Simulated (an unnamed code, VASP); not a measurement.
One calculation of V, two programs

```
V
1.0
     3.02400    0.00000    0.00000
     0.00000    3.02400    0.00000
     0.00000    0.00000    3.02400
V
2
Direct
  0.00000 0.00000 0.00000
  0.50000 0.50000 0.50000
```

Alike in both runs: task single point; functional PBE; k mesh 10 × 10 × 10; occupations fermi-dirac, width 0.1 eV; collinear spin; Hubbard terms V d U = 4.3 eV.

```csv
,VASP,unnamed code
version,VASP 6.6.1,unnamed code
potentials or method,"VASP PAW PBE potentials, release 64 (V_sv)","PAW, plane waves, scalar-relativistic"
plane-wave cutoff (eV),500,420
valence electrons in the cell,26,26
```

|  | VASP | unnamed code | unnamed code less VASP |
| --- | --- | --- | --- |
| pressure (GPa) | 18.6 | 40.6 | +22.06 |
| net moment per atom (μB) | 1.16 | 2.05 | +0.889 |
| size of the moment on the site where the two differ most (μB) | 1.06 | 2.62 | +1.556 |

The net moments are unlike, so the other rows may belong to different states. Site moments also hang on the region over which each program counts them. The programs project onto different local orbitals, so the same U acts differently, and such runs can settle in different states. The unnamed code's warnings: filled band counts differ across k points.
